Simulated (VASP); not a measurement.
A run of VASP 6.6.1 is set up as follows.

File INCAR:

```
ALGO = Normal
EDIFF = 1E-6
ENCUT = 500
GGA = PS
GGA_COMPAT = False
ISIF = 2
ISMEAR = -1
ISPIN = 2
IVDW = 12
LASPH = True
LCHARG = True
LDAU = True
LDAUJ = 0 0
LDAUL = 2 -1
LDAUPRINT = 1
LDAUTYPE = 2
LDAUU = 4.5 0
LELF = True
LMAXMIX = 4
LORBIT = 11
LREAL = False
LVHAR = True
LWAVE = False
MAGMOM = 2.8 0
NBANDS = 20
NELM = 200
PREC = Accurate
SIGMA = 0.05
```

Contents of KPOINTS:

```
k-points
0
Gamma
  9 9 9
```

Contents of POSCAR:

```
MnS
1.0
    3.0990400000      0.0000000000      0.0000000000
    0.0000000000      3.0990400000      0.0000000000
    0.0000000000      0.0000000000      3.0990400000
Mn S
1 1
Direct
    0.5000000000      0.5000000000      0.5000000000
    0.0000000000      0.0000000000      0.0000000000
```

Potentials or basis: VASP PAW PBE potentials, release 64 (Mn_pv, S).

Command:

```sh
$ cat potpaw_PBE.64/Mn_pv/POTCAR potpaw_PBE.64/S/POTCAR > POTCAR
$ mpirun -np 1 vasp_std > vasp.out
```

Task: Estimate the dispersion energy per atom.

Result: -0.290 eV.

Task: Estimate the net moment.

Result: 4.79 μB per cell.

Eigenvalues of the final occupation matrices:
```csv
site,spin,trace,eigenvalues
site 1 d,1,4.69,0.92 0.92 0.95 0.95 0.95
site 1 d,2,0.26,0.03 0.03 0.07 0.07 0.07
```

Caveat: three body term missing; a cell with one magnetic atom can't hold antiferromagnetic order, which such compounds often take. The state reached can hang on the start; a lower one may exist.

The PBEsol+D3(BJ)+U single point behind this (2 atoms in its input) took 30 s (wall time) on one MPI rank of Intel Xeon 8481C. The host was shared with other jobs.
